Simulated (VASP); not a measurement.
# Be (Im-3m) in VASP: further runs

Runs on Be. Level: PBE. Tasks: electric field gradients.

All numbers are computed with VASP 6.6.1; they aren't measurements. Logs are shortened: lines on timing, memory, paths and dates and some standing lists are left out, and cuts for length are marked.

## Step 1: The cell of the first run

Symmetry: Im-3m, No. 229, cubic system. Conventional cell: a = 2.466 Å, b = 2.466 Å, c = 2.466 Å, α = 90.00°, β = 90.00°, γ = 90.00°. Within 2.8 Å of Be (site symmetry m-3m) lie 14 Be at 2.14 to 2.47 Å.

This isn't the form of Be at room conditions, which is hcp.

## Step 2: Electric field gradients, PBE (7.50 Å³/atom)

INCAR

```
  PREC = Accurate
  ENCUT = 520
  EDIFF = 1E-8
  ISMEAR = -1
  SIGMA = 0.05
  LREAL = F
  LASPH = T
  NELM = 120
  ALGO = Normal
  ISIF = 2
  LWAVE = F
  LCHARG = F
  GGA = PE
  LEFG = T
  NBANDS = 7
  GGA_COMPAT = F
```

KPOINTS

```
Automatic mesh
0
Gamma
  20 20 20
```

POSCAR

```
Be
1.0
   -1.2331718063      1.2331718063      1.2331718063
    1.2331718063     -1.2331718063      1.2331718063
    1.2331718063      1.2331718063     -1.2331718063
Be
1
Direct
    0.0000000000      0.0000000000      0.0000000000
```

Potentials or basis: VASP PAW PBE potentials, release 64 (Be).

Run with:

```
$ cat potpaw_PBE.64/Be/POTCAR > POTCAR
$ mpirun -np 1 vasp_std > vasp.out
```

OUTCAR:

```text
PREC = Accurate
   ENCUT = 520
   EDIFF = 1E-8
   ISMEAR = -1
   LREAL = F
   LASPH = T
   NELM = 120
   ISIF = 2
   GGA = PE

 ion  position               nearest neighbor table
   1  0.000  0.000  0.000-

  LATTYP: Found a body centered cubic cell.
 ALAT       =     2.4663436126

  Lattice vectors:

 A1 = (  -1.2331718063,   1.2331718063,   1.2331718063)
 A2 = (   1.2331718063,  -1.2331718063,   1.2331718063)
 A3 = (   1.2331718063,   1.2331718063,  -1.2331718063)

Analysis of symmetry for initial positions (statically):
=====================================================================
 Subroutine PRICEL returns:
 Original cell was already a primitive cell.

 Routine SETGRP: Setting up the symmetry group for a
 body centered cubic supercell.

 Subroutine GETGRP returns: Found 48 space group operations
 (whereof 48 operations were pure point group operations)
 out of a pool of 48 trial point group operations.

The static configuration has the point symmetry O_h .

Analysis of symmetry for dynamics (positions and initial velocities):
=====================================================================
 Subroutine PRICEL returns:
 Original cell was already a primitive cell.

 Routine SETGRP: Setting up the symmetry group for a
 body centered cubic supercell.

 Subroutine GETGRP returns: Found 48 space group operations
 (whereof 48 operations were pure point group operations)
 out of a pool of 48 trial point group operations.

The dynamic configuration has the point symmetry O_h .

 Subroutine INISYM returns: Found 48 space group operations
 (whereof 48 operations are pure point group operations),
 and found     1 'primitive' translations

----------------------------------------------------------------------------------------

                                     Primitive cell

  volume of cell :       7.5012

  direct lattice vectors                    reciprocal lattice vectors
    -1.233171806  1.233171806  1.233171806     0.000000000  0.405458507  0.405458507
     1.233171806 -1.233171806  1.233171806     0.405458507  0.000000000  0.405458507
     1.233171806  1.233171806 -1.233171806     0.405458507  0.405458507  0.000000000

  length of vectors
     2.135916223  2.135916223  2.135916223     0.573404920  0.573404920  0.573404920

  position of ions in fractional coordinates (direct lattice)
     0.000000000  0.000000000  0.000000000

  ion indices of the primitive-cell ions
   primitive index   ion index
                 1           1

----------------------------------------------------------------------------------------

 KPOINTS: Automatic mesh

Automatic generation of k-mesh.
 Grid dimensions read from file:
 generate k-points for:   20   20   20

 Generating k-lattice:

  Cartesian coordinates                     Fractional coordinates (reciprocal lattice)
     0.000000000  0.020272925  0.020272925     0.050000000  0.000000000  0.000000000
     0.020272925  0.000000000  0.020272925     0.000000000  0.050000000  0.000000000
     0.020272925  0.020272925  0.000000000     0.000000000  0.000000000  0.050000000

  Length of vectors
     0.028670246  0.028670246  0.028670246

  Shift w.r.t. Gamma in fractional coordinates (k-lattice)
     0.000000000  0.000000000  0.000000000

 Subroutine IBZKPT returns following result:
 ===========================================

 Found    256 irreducible k-points:

 Following reciprocal coordinates:
            Coordinates               Weight
  0.000000  0.000000  0.000000      1.000000
  0.050000  0.000000  0.000000     12.000000
  0.100000  0.000000  0.000000     12.000000
  0.150000  0.000000  0.000000     12.000000
  0.200000  0.000000  0.000000     12.000000
  0.250000  0.000000  0.000000     12.000000
[... 16 lines left out ...]
  0.200000  0.100000  0.000000     48.000000
  0.250000  0.100000 -0.000000     48.000000
 [... further k-points ...]
   k-points           NKPTS =    256   k-points in BZ     NKDIM =    256   number of bands    NBANDS=      7
   number of dos      NEDOS =    301   number of ions     NIONS =      1
   total plane-waves  NPLWV =   4096
   dimension x,y,z NGX =    16 NGY =   16 NGZ =   16
   dimension x,y,z NGXF=    32 NGYF=   32 NGZF=   32
   ions per type =               1
   NGX,Y,Z   is equivalent  to a cutoff of  12.45, 12.45, 12.45 a.u.
   NGXF,Y,Z  is equivalent  to a cutoff of  24.91, 24.91, 24.91 a.u.
 SYSTEM =  unknown system
   PREC   = accura    normal or accurate (medium, high low for compatibility)
   ISTART =      0    job   : 0-new  1-cont  2-samecut
   ICHARG =      2    charge: 1-file 2-atom 10-const
   ISPIN  =      1    spin polarized calculation?
   LNONCOLLINEAR =      F non collinear calculations
   LSORBIT =      F    spin-orbit coupling
   LASPH  =      T    aspherical Exc in radial PAW
   ENCUT  =  520.0 eV  38.22 Ry    6.18 a.u.   3.97  3.97  3.97*2*pi/ulx,y,z
   NELM   =    120;   NELMIN=  2; NELMDL= -5     # of ELM steps
   EDIFF  = 0.1E-07   stopping-criterion for ELM
   LREAL  =      F    real-space projection
   EDIFFG = 0.1E-06   stopping-criterion for IOM
   NSW    =      0    number of steps for IOM
   IBRION =     -1    ionic relax: 0-MD 1-quasi-New 2-CG
   NFREE  =      0    steps in history (QN), initial steepest desc. (CG)
   ISIF   =      2    stress and relaxation
   ISYM   =      2    0-nonsym 1-usesym 2-fastsym
   POTIM  = 0.5000    time-step for ionic-motion
   TEBEG  =    0.0;   TEEND  =   0.0 temperature during run
   PSTRESS=    0.0 pullay stress
   NELECT =       2.0000    total number of electrons
   NUPDOWN=      -1.0000    fix difference up-down
   EMIN   =  10.00;   EMAX   =-10.00  energy-range for DOS
   EFERMI =   0.00;   METHOD = LEGACY
   ISMEAR =    -1;   SIGMA  =   0.05  broadening in eV -4-tet -1-fermi 0-gaus
   EFERMI_NEDOS =   21; number of points for ismear=-14 and -15
   IALGO  =     38    algorithm
   IMIX   =      4    mixing-type and parameters
     AMIX     =   0.40;   BMIX     =  1.00
     AMIX_MAG =   1.60;   BMIX_MAG =  1.00
  volume/ion in A,a.u.               =       7.50        50.62
  Fermi-wavevector in a.u.,A,eV,Ry     =   1.053678  1.991163 15.105696  1.110237
  Thomas-Fermi vector in A             =   2.188809
   LORBIT       =      0    0 simple, 1 ext, 2 COOP (PROOUT), +10 PAW based schemes
   GGA     = PE    functional components
   LHFCALC =     F    Hartree Fock is set to
   AEXX    =    0.0000 exact exchange contribution
   IVDW    =     0    specifies the selected vdW correction
   LEPSILON=     F    determine dielectric tensor
   LRPA    =     F    only Hartree local field effects (RPA)
 non-spin polarized calculation
  energy-cutoff  :      520.00
  volume of cell :        7.50
 maximum number of plane-waves:       236
   NGX =  7   NGY =  7   NGZ =  7

 number of electron       2.0000000 magnetization

 Free energy of the ion-electron system (eV)
  ---------------------------------------------------
  ext. energy  EPLUGINS =         0.00000000
  ---------------------------------------------------
  free energy    TOTEN  =        -3.66257330 eV

  energy without entropy =       -3.66148365  energy(sigma->0) =       -3.66202848

 E-fermi :   8.3373     XC(G=0): -10.7862

 val. band max:        8.3164477928   @ k =  -0.3500  -0.4000   0.0500
 cond. band min:       8.3501010705   @ k =   0.3000   0.2500   0.1500
 fundamental gap:      0.0336532777
 Fermi energy:         8.3372571013

 k-point     1 :       0.0000    0.0000    0.0000
  band No.  band energies     occupation
      1      -4.1789      2.00000
      2      28.4676      0.00000
      3      28.4676      0.00000
      4      28.4676      0.00000
      5      40.0098      0.00000
      6      40.0098      0.00000
      7      40.0098      0.00000

 k-point     2 :       0.0500    0.0000    0.0000
  band No.  band energies     occupation
      1      -4.0896      2.00000
      2      28.0160      0.00000
      3      28.0908      0.00000
      4      28.3583      0.00000
      5      38.7478      0.00000
      6      38.8619      0.00000
      7      40.6250      0.00000
[... 201 lines left out ...]
 k-point    23 :       0.2000    0.1000    0.0000
  band No.  band energies     occupation
      1      -1.6766      2.00000
      2      18.9445      0.00000
      3      22.1958      0.00000
      4      24.9341      0.00000
      5      34.3957      0.00000
      6      34.5758      0.00000
      7      41.0145      0.00000

 k-point    24 :       0.2500    0.1000   -0.0000
  band No.  band energies     occupation
      1      -0.7037      2.00000
      2      16.2143      0.00000
      3      21.3202      0.00000
      4      24.1747      0.00000
      5      33.7851      0.00000
      6      34.7959      0.00000
      7      41.8427      0.00000

 [... further k-points ...]

------------------------ aborting loop because EDIFF is reached ----------------------------------------

  FORCE on cell =-STRESS in cart. coord.  units (eV):
  Direction    XX          YY          ZZ          XY          YZ          ZX
  --------------------------------------------------------------------------------------
  -------------------------------------------------------------------------------------
  Total        0.2643425      0.2643425      0.2643425      0.0000000     -0.0000000      0.0000000
  in kB       56.4607786     56.4607786     56.4607786      0.0000000     -0.0000000      0.0000000
  external PRESSURE =      56.4607786 kB  Pullay stress =       0.0000000 kB

 VOLUME and BASIS-vectors are now :
 -----------------------------------------------------------------------------
  energy-cutoff  :      520.00
  volume of cell :        7.50
      direct lattice vectors                 reciprocal lattice vectors
    -1.233171806  1.233171806  1.233171806     0.000000000  0.405458507  0.405458507
     1.233171806 -1.233171806  1.233171806     0.405458507  0.000000000  0.405458507
     1.233171806  1.233171806 -1.233171806     0.405458507  0.405458507  0.000000000

 POSITION                                       TOTAL-FORCE (eV/Angst)
 -----------------------------------------------------------------------------------
      0.00000      0.00000      0.00000        -0.000000      0.000000     -0.000000
 -----------------------------------------------------------------------------------
    total drift:                               -0.000000     -0.000000      0.000000

  FREE ENERGIE OF THE ION-ELECTRON SYSTEM (eV)
  ---------------------------------------------------
  free  energy   TOTEN  =        -3.6625732999 eV

  energy  without entropy=       -3.6614836513  energy(sigma->0) =       -3.66202848

 Electric field gradients (V/A^2)
---------------------------------------------------------------------
 ion       V_xx      V_yy      V_zz      V_xy      V_xz      V_yz
---------------------------------------------------------------------
   1      -0.000     0.000     0.000    -0.000    -0.000    -0.000
---------------------------------------------------------------------

 Electric field gradients after diagonalization (V/A^2)
 (convention: |V_zz| > |V_xx| > |V_yy|)
----------------------------------------------------------------------
 ion       V_xx      V_yy      V_zz     asymmetry (V_yy - V_xx)/ V_zz
----------------------------------------------------------------------
   1       0.000     0.000    -0.000       0.000
----------------------------------------------------------------------

           NMR quadrupolar parameters

 Cq : quadrupolar parameter    Cq=e*Q*V_zz/h
 eta: asymmetry parameters     (V_yy - V_xx)/ V_zz
 Q  : nuclear electric quadrupole moment in mb (millibarn)
----------------------------------------------------------------------
 ion       Cq(MHz)       eta       Q (mb)
----------------------------------------------------------------------
   1      -0.000       0.000       1.000
----------------------------------------------------------------------
```

Run time: 7.8 s. Hardware: 1 thread of Intel Xeon Platinum 8259CL at 2.50GHz (Skylake/Cascade Lake), shared host; peak memory 0.11 GiB.

What came out:

* Free energy: -3.6626 eV
* Pressure: 5.6 GPa
* Band gap on the k mesh: zero (bands 1 and 2 overlap by 5.47 eV)
* Largest electric field gradient by atom: under 0.05 V/Å² on every atom

Caveat: the cell stands under pressure.

(Continued in part 2 of 3.)

The gap in the log of VASP goes by the Fermi energy; the results here count the filled bands.